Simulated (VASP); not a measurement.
# ScAlN2 (P4/mmm) in VASP: single point with r2SCAN

Aim: the single point of ScAlN2 with r2SCAN.

Program: VASP 6.6.1. These are calculated values, not measurements. Logs are shortened: lines on timing, memory, paths and dates and some standing lists are left out, and cuts for length are marked.

## 1. The cell of the first run

Symmetry: P4/mmm, No. 123, tetragonal system. The conventional cell has a = 3.045 Å, b = 3.045 Å, c = 4.319 Å, α = 90.00°, β = 90.00°, γ = 90.00°. Sc (site symmetry 4/mmm) has 6 N at 2.15 to 2.16 Å within 2.8 Å. N (site symmetry 4/mmm) has 4 Al at 2.15 Å and 2 Sc at 2.16 Å within 2.8 Å. Within 2.8 Å of N (site symmetry 4/mmm) lie 4 Sc at 2.15 Å and 2 Al at 2.16 Å. Al (site symmetry 4/mmm) has 6 N at 2.15 to 2.16 Å within 2.8 Å.

## 2. Single point, r2SCAN

POSCAR reads:

```
ScAlN2
1.0
    3.0446085440      0.0000000000      0.0000000000
    0.0000000000      3.0446085440      0.0000000000
    0.0000000000      0.0000000000      4.3189807810
Sc N Al
1 2 1
Direct
    0.0000000000      0.0000000000      0.0000000000
    0.0000000000      0.0000000000      0.5000000000
    0.5000000000      0.5000000000      0.0000000000
    0.5000000000      0.5000000000      0.5000000000
```

INCAR.step1 reads:

```
SYSTEM = ScAlN2
PREC     = Accurate       ! precision mode
ENCUT    = 1460           ! plane-wave cutoff, eV
ISMEAR   = 0              ! smearing method
SIGMA    = 0.01           ! smearing width, eV
LREAL    = .False.        ! projectors in reciprocal space
LASPH    = .True.         ! aspherical terms in the spheres
NELM     = 120            ! most SCF steps
NBANDS   = 20             ! bands
GGA      = PE             ! functional
ALGO     = Normal         ! electronic algorithm
EDIFF    = 1E-5           ! SCF threshold, eV
LWAVE    = .True.         ! write WAVECAR
LCHARG   = .False.        ! write CHGCAR
GGA_COMPAT= .False.
```

INCAR.step2 reads:

```
SYSTEM = ScAlN2
PREC     = Accurate       ! precision mode
ENCUT    = 1460           ! plane-wave cutoff, eV
EDIFF    = 1E-6           ! SCF threshold, eV
ISMEAR   = 0              ! smearing method
SIGMA    = 0.01           ! smearing width, eV
LREAL    = .False.        ! projectors in reciprocal space
LASPH    = .True.         ! aspherical terms in the spheres
NELM     = 120            ! most SCF steps
ALGO     = Normal         ! electronic algorithm
ISIF     = 2              ! what is computed and relaxed
LWAVE    = .False.        ! write WAVECAR
LCHARG   = .False.        ! write CHGCAR
METAGGA  = R2SCAN         ! meta-GGA
LMIXTAU  = .True.       
NBANDS   = 20             ! bands
ISTART   = 1            
GGA_COMPAT= .False.
```

KPOINTS reads:

```
regular mesh
0
Gamma
  8 8 6
  0 0 0
```

Potentials or basis: VASP PAW PBE potentials, release 64 (Sc_sv, N_h, Al).

On the command line:

```bash
> cat potpaw_PBE.64/Sc_sv/POTCAR potpaw_PBE.64/N_h/POTCAR potpaw_PBE.64/Al/POTCAR > POTCAR
> cp INCAR.step1 INCAR
> mpirun -np 1 vasp_std > vasp.out
> cp INCAR.step2 INCAR
> mpirun -np 1 vasp_std > vasp.out
```

OUTCAR:

```text
SYSTEM = ScAlN2
   PREC = Accurate
   ENCUT = 1460
   EDIFF = 1E-6
   ISMEAR = 0
   LREAL = .False.
   LASPH = .True.
   NELM = 120
   ISIF = 2
   METAGGA = R2SCAN
   ISTART = 1

 ion  position               nearest neighbor table
   1  0.000  0.000  0.000-   3 2.15   3 2.15   3 2.15   3 2.15   2 2.16   2 2.16   4 3.05   4 3.05
                             4 3.05   4 3.05   4 3.05   4 3.05   4 3.05   4 3.05
   2  0.000  0.000  0.500-   4 2.15   4 2.15   4 2.15   4 2.15   1 2.16   1 2.16
   3  0.500  0.500  0.000-   1 2.15   1 2.15   1 2.15   1 2.15   4 2.16   4 2.16
   4  0.500  0.500  0.500-   2 2.15   2 2.15   2 2.15   2 2.15   3 2.16   3 2.16   1 3.05   1 3.05
                             1 3.05   1 3.05   1 3.05   1 3.05   1 3.05   1 3.05

  LATTYP: Found a simple tetragonal cell.
 ALAT       =     3.0446085440
 C/A-ratio  =     1.4185668596

  Lattice vectors:

 A1 = (   3.0446085440,   0.0000000000,   0.0000000000)
 A2 = (   0.0000000000,   3.0446085440,   0.0000000000)
 A3 = (   0.0000000000,   0.0000000000,   4.3189807810)

Analysis of symmetry for initial positions (statically):
=====================================================================
 Subroutine PRICEL returns:
 Original cell was already a primitive cell.

 Routine SETGRP: Setting up the symmetry group for a
 simple tetragonal supercell.

 Subroutine GETGRP returns: Found 16 space group operations
 (whereof 16 operations were pure point group operations)
 out of a pool of 16 trial point group operations.

The static configuration has the point symmetry D_4h.

Analysis of symmetry for dynamics (positions and initial velocities):
=====================================================================
 Subroutine PRICEL returns:
 Original cell was already a primitive cell.

 Routine SETGRP: Setting up the symmetry group for a
 simple tetragonal supercell.

 Subroutine GETGRP returns: Found 16 space group operations
 (whereof 16 operations were pure point group operations)
 out of a pool of 16 trial point group operations.

The dynamic configuration has the point symmetry D_4h.

 Subroutine INISYM returns: Found 16 space group operations
 (whereof 16 operations are pure point group operations),
 and found     1 'primitive' translations

----------------------------------------------------------------------------------------

                                     Primitive cell

  volume of cell :      40.0354

  direct lattice vectors                    reciprocal lattice vectors
     3.044608544  0.000000000  0.000000000     0.328449449  0.000000000  0.000000000
     0.000000000  3.044608544  0.000000000     0.000000000  0.328449449  0.000000000
     0.000000000  0.000000000  4.318980781     0.000000000  0.000000000  0.231536108

  length of vectors
     3.044608544  3.044608544  4.318980781     0.328449449  0.328449449  0.231536108

  position of ions in fractional coordinates (direct lattice)
     0.000000000  0.000000000  0.000000000
     0.000000000  0.000000000  0.500000000
     0.500000000  0.500000000  0.000000000
     0.500000000  0.500000000  0.500000000

  ion indices of the primitive-cell ions
   primitive index   ion index
                 1           1
                 2           2
                 3           3
                 4           4

----------------------------------------------------------------------------------------

 KPOINTS: regular mesh

Automatic generation of k-mesh.
 Grid dimensions read from file:
 generate k-points for:    8    8    6

 Generating k-lattice:

  Cartesian coordinates                     Fractional coordinates (reciprocal lattice)
     0.041056181  0.000000000  0.000000000     0.125000000  0.000000000  0.000000000
     0.000000000  0.041056181  0.000000000     0.000000000  0.125000000  0.000000000
     0.000000000  0.000000000  0.038589351     0.000000000  0.000000000  0.166666667

  Length of vectors
     0.041056181  0.041056181  0.038589351

  Shift w.r.t. Gamma in fractional coordinates (k-lattice)
     0.000000000  0.000000000  0.000000000

 Subroutine IBZKPT returns following result:
 ===========================================

 Found     60 irreducible k-points:

 Following reciprocal coordinates:
            Coordinates               Weight
  0.000000  0.000000  0.000000      1.000000
  0.125000  0.000000  0.000000      4.000000
  0.250000  0.000000  0.000000      4.000000
  0.375000  0.000000  0.000000      4.000000
  0.500000  0.000000  0.000000      2.000000
  0.125000  0.125000  0.000000      4.000000
[... 16 lines left out ...]
  0.375000  0.125000  0.166667     16.000000
  0.500000  0.125000  0.166667      8.000000
 [... further k-points ...]
   k-points           NKPTS =     60   k-points in BZ     NKDIM =     60   number of bands    NBANDS=     20
   number of dos      NEDOS =    301   number of ions     NIONS =      4
   total plane-waves  NPLWV =  86400
   dimension x,y,z NGX =    40 NGY =   40 NGZ =   54
   dimension x,y,z NGXF=    80 NGYF=   80 NGZF=  108
   ions per type =               1   2   1
   NGX,Y,Z   is equivalent  to a cutoff of  21.84, 21.84, 20.79 a.u.
   NGXF,Y,Z  is equivalent  to a cutoff of  43.68, 43.68, 41.57 a.u.
 SYSTEM =  ScAlN2
   PREC   = accura    normal or accurate (medium, high low for compatibility)
   ISTART =      1    job   : 0-new  1-cont  2-samecut
   ICHARG =      0    charge: 1-file 2-atom 10-const
   ISPIN  =      1    spin polarized calculation?
   LNONCOLLINEAR =      F non collinear calculations
   LSORBIT =      F    spin-orbit coupling
   LASPH  =      T    aspherical Exc in radial PAW
   ENCUT  = 1460.0 eV 107.31 Ry   10.36 a.u.   9.49  9.49 13.46*2*pi/ulx,y,z
   NELM   =    120;   NELMIN=  2; NELMDL=  0     # of ELM steps
   EDIFF  = 0.1E-05   stopping-criterion for ELM
   LREAL  =      F    real-space projection
   EDIFFG = 0.1E-04   stopping-criterion for IOM
   NSW    =      0    number of steps for IOM
   IBRION =     -1    ionic relax: 0-MD 1-quasi-New 2-CG
   NFREE  =      0    steps in history (QN), initial steepest desc. (CG)
   ISIF   =      2    stress and relaxation
   ISYM   =      2    0-nonsym 1-usesym 2-fastsym
   POTIM  = 0.5000    time-step for ionic-motion
   TEBEG  =    0.0;   TEEND  =   0.0 temperature during run
   PSTRESS=    0.0 pullay stress
   NELECT =      24.0000    total number of electrons
   NUPDOWN=      -1.0000    fix difference up-down
   EMIN   =  10.00;   EMAX   =-10.00  energy-range for DOS
   EFERMI =   0.00;   METHOD = LEGACY
   ISMEAR =     0;   SIGMA  =   0.01  broadening in eV -4-tet -1-fermi 0-gaus
   EFERMI_NEDOS =   21; number of points for ismear=-14 and -15
   IALGO  =     38    algorithm
   IMIX   =      4    mixing-type and parameters
     AMIX     =   0.40;   BMIX     =  1.00
     AMIX_MAG =   1.60;   BMIX_MAG =  1.00
  volume/ion in A,a.u.               =      10.01        67.54
  Fermi-wavevector in a.u.,A,eV,Ry     =   1.380375  2.608531 25.925030  1.905436
  Thomas-Fermi vector in A             =   2.505258
   LORBIT       =      0    0 simple, 1 ext, 2 COOP (PROOUT), +10 PAW based schemes
   METAGGA = R2SCAN    functional components
   LHFCALC =     F    Hartree Fock is set to
   AEXX    =    0.0000 exact exchange contribution
   IVDW    =     0    specifies the selected vdW correction
   LEPSILON=     F    determine dielectric tensor
   LRPA    =     F    only Hartree local field effects (RPA)
 non-spin polarized calculation
 Gauss-broadening in eV      SIGMA  =   0.01
  energy-cutoff  :     1460.00
  volume of cell :       40.04
 maximum number of plane-waves:      5127
 NGX is ok and might be reduce to    40
   NGX = 19   NGY = 19   NGZ = 27

 number of electron      24.0000000 magnetization

 Free energy of the ion-electron system (eV)
  ---------------------------------------------------
  ext. energy  EPLUGINS =         0.00000000
  ---------------------------------------------------
  free energy    TOTEN  =       -42.91156046 eV

  energy without entropy =      -42.91156046  energy(sigma->0) =      -42.91156046

 E-fermi :   7.7783     XC(G=0): -12.6827

 val. band max:        7.6978637145   @ k =   0.0000   0.0000   0.0000
 cond. band min:       8.8256768190   @ k =   0.0000   0.0000   0.0000
 fundamental gap:      1.1278131046
 Fermi energy:         7.7783372089

 k-point     1 :       0.0000    0.0000    0.0000
  band No.  band energies     occupation
      1     -41.9298      2.00000
      2     -19.7676      2.00000
      3     -19.4778      2.00000
      4     -19.4778      2.00000
      5      -8.8051      2.00000
      6      -6.4548      2.00000
[... 12 lines left out ...]
     19      16.2384      0.00000
     20      18.8590      0.00000

 k-point     2 :       0.1250    0.0000    0.0000
  band No.  band energies     occupation
      1     -41.9213      2.00000
      2     -19.7582      2.00000
      3     -19.5771      2.00000
      4     -19.4650      2.00000
      5      -8.6128      2.00000
      6      -6.3420      2.00000
[... 12 lines left out ...]
     19      16.7472      0.00000
     20      19.3193      0.00000

 k-point     3 :       0.2500    0.0000    0.0000
  band No.  band energies     occupation
      1     -41.9008      2.00000
      2     -19.8085      2.00000
      3     -19.7353      2.00000
      4     -19.4340      2.00000
      5      -8.0997      2.00000
      6      -6.0912      2.00000
[... 12 lines left out ...]
     19      17.5332      0.00000
     20      19.4770      0.00000

 k-point     4 :       0.3750    0.0000    0.0000
  band No.  band energies     occupation
      1     -41.8802      2.00000
      2     -20.0294      2.00000
      3     -19.7122      2.00000
      4     -19.4026      2.00000
      5      -7.4562      2.00000
      6      -5.9294      2.00000
[... 12 lines left out ...]
     19      17.0333      0.00000
     20      18.4135      0.00000

 k-point     5 :       0.5000    0.0000    0.0000
  band No.  band energies     occupation
      1     -41.8716      2.00000
      2     -20.1181      2.00000
      3     -19.7027      2.00000
      4     -19.3896      2.00000
      5      -7.0990      2.00000
      6      -5.9427      2.00000
[... 12 lines left out ...]
     19      17.5396      0.00000
     20      17.9495      0.00000
[... 353 lines left out ...]
      6      -6.3333      2.00000
[... 12 lines left out ...]
     19      16.9384      0.00000
     20      18.8988      0.00000

 k-point    22 :       0.2500    0.1250    0.1667
  band No.  band energies     occupation
      1     -41.8924      2.00000
      2     -19.7879      2.00000
      3     -19.7463      2.00000
      4     -19.5195      2.00000
      5      -7.7825      2.00000
      6      -6.1189      2.00000
[... 12 lines left out ...]
     19      17.1407      0.00000
     20      18.5351      0.00000

 k-point    23 :       0.3750    0.1250    0.1667
  band No.  band energies     occupation
      1     -41.8720      2.00000
      2     -20.0006      2.00000
      3     -19.7227      2.00000
      4     -19.4830      2.00000
      5      -7.1890      2.00000
      6      -5.9923      2.00000
[... 12 lines left out ...]
     19      16.5475      0.00000
     20      18.4956      0.00000

 k-point    24 :       0.5000    0.1250    0.1667
  band No.  band energies     occupation
      1     -41.8635      2.00000
      2     -20.0865      2.00000
      3     -19.7128      2.00000
      4     -19.4676      2.00000
      5      -6.8477      2.00000
      6      -6.0231      2.00000
[... 12 lines left out ...]
     19      16.8570      0.00000
     20      18.2851      0.00000

 [... further k-points ...]

------------------------ aborting loop because EDIFF is reached ----------------------------------------

  FORCE on cell =-STRESS in cart. coord.  units (eV):
  Direction    XX          YY          ZZ          XY          YZ          ZX
  --------------------------------------------------------------------------------------
  -------------------------------------------------------------------------------------
  Total        0.2461666      0.2461666      0.2120406      0.0000000     -0.0000000     -0.0000000
  in kB        9.8513459      9.8513459      8.4856572      0.0000000     -0.0000000     -0.0000000
  external PRESSURE =       9.3961164 kB  Pullay stress =       0.0000000 kB

 VOLUME and BASIS-vectors are now :
 -----------------------------------------------------------------------------
  energy-cutoff  :     1460.00
  volume of cell :       40.04
      direct lattice vectors                 reciprocal lattice vectors
     3.044608544  0.000000000  0.000000000     0.328449449  0.000000000  0.000000000
     0.000000000  3.044608544  0.000000000     0.000000000  0.328449449  0.000000000
     0.000000000  0.000000000  4.318980781     0.000000000  0.000000000  0.231536108

 POSITION                                       TOTAL-FORCE (eV/Angst)
 -----------------------------------------------------------------------------------
      0.00000      0.00000      0.00000         0.000000      0.000000      0.000000
      0.00000      0.00000      2.15949         0.000000      0.000000      0.000000
      1.52230      1.52230      0.00000         0.000000      0.000000      0.000000
      1.52230      1.52230      2.15949         0.000000      0.000000      0.000000
 -----------------------------------------------------------------------------------
    total drift:                               -0.000000     -0.000000     -0.000000

  FREE ENERGIE OF THE ION-ELECTRON SYSTEM (eV)
  ---------------------------------------------------
  free  energy   TOTEN  =       -42.9115604646 eV

  energy  without entropy=      -42.9115604646  energy(sigma->0) =      -42.91156046
```

Run time: 7.3 min. Hardware: 1 thread of AMD EPYC 9R45 (Zen 5), shared host; peak memory 0.45 GiB.

Results:

* Free energy: -42.9116 eV
* Pressure: 0.9 GPa
* Band gap on the k mesh: 1.13 eV

Caveat: the PAW data sets were made with another functional, which shifts forces and pressure a little. A k mesh can miss the band edges.
